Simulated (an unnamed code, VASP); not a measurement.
## AlRu: VASP beside the unnamed code

The input POSCAR:

```
AlRu
1.0
    2.9916000000      0.0000000000      0.0000000000
    0.0000000000      2.9916000000      0.0000000000
    0.0000000000      0.0000000000      2.9916000000
Al Ru
1 1
Direct
    0.0000000000      0.0000000000     -0.2005615724
    0.5000000000      0.5000000000      0.5000000000
```

The input INCAR.step1:

```
  ALGO = Normal
  EDIFF = 1E-4
  ENCUT = 520
  GGA = PE
  ISMEAR = 0
  LASPH = T
  LCHARG = F
  LREAL = F
  LWAVE = T
  NBANDS = 16
  NELM = 60
  PREC = Accurate
  SIGMA = 0.15
```

Contents of INCAR.step2:

```
  ALGO = Normal
  EDIFF = 1E-7
  ENCUT = 520
  ISIF = 2
  ISMEAR = 0
  ISTART = 1
  LASPH = T
  LCHARG = T
  LELF = T
  LMIXTAU = T
  LREAL = F
  LVHAR = T
  LWAVE = F
  METAGGA = R2SCAN
  NBANDS = 16
  NELM = 60
  PREC = Accurate
  SIGMA = 0.15
```

File KPOINTS:

```
k-points
0
Gamma
  16 16 16
```

Input for the unnamed code:

```yaml
crystal:
  lattice:
    - [2.9916, 0.0, 0.0]
    - [0.0, 2.9916, 0.0]
    - [0.0, 0.0, 2.9916]
  atoms:
    - { symbol: Al, position: [0.0, 0.0, -0.2005615724] }
    - { symbol: Ru, position: [0.5, 0.5, 0.5] }
basis:
  ecutwfc: 500
kpoints:
  mp_grid: { grid: [16, 16, 16] }
hamiltonian:
  xc: r2scan
scf:
  occupations: { method: gaussian, width: 0.15 }
output:
  forces: true
  stress: true
  eigenvalues: true
  write_density: true
  write_potential: true
  elf: true
  volumetric_format: npy
```

Alike in both runs: task single point; functional r2SCAN; k mesh 16 × 16 × 16; occupations gaussian, width 0.15 eV; no spin polarisation.

```csv
,VASP,unnamed code
version,VASP 6.6.1,unnamed code
potentials or method,"VASP PAW PBE potentials, release 64 (Al, Ru_pv)","scalar-relativistic, plane waves, PAW"
plane-wave cutoff (eV),520,500
valence electrons in the cell,17,19
```

|  | VASP | unnamed code | unnamed code less VASP |
| --- | --- | --- | --- |
| gap on the k mesh at the Fermi level (eV) | none | none | - |
| pressure (GPa) | 22.9 | 22.5 | -0.34 |
| traceless stress, the component that is largest in VASP (GPa) | -18.84 | -18.48 | +0.364 |
| rms of the force components (eV/Å) | 2.415 | 2.398 | -0.0173 |

VASP's potentials were made for PBE, not for r2SCAN. Atom by atom the forces differ by 0.017 eV/Å (rms over components). A gap of «none» marks a metal or a gap that the smearing closes. The functional is the same, so the differences come from potentials, cutoffs and numerics. VASP's potentials hold 17 valence electrons a cell and the unnamed code's 19, so a difference there can come from the potentials and not from the codes.

Run times:

- unnamed code: 34 s of wall time on 1 thread of an Arm Neoverse V2, started by `dft run input.yaml --threads 1 --pin off --max-ram 2560MiB --backend cpu --events-out ev --progress --plain --runs-dir out`.

Each time is that of a single run on a shared host, so it is rough. A time includes anything else that the run computed. The unnamed code was a development build. These times show the scale of the cost.
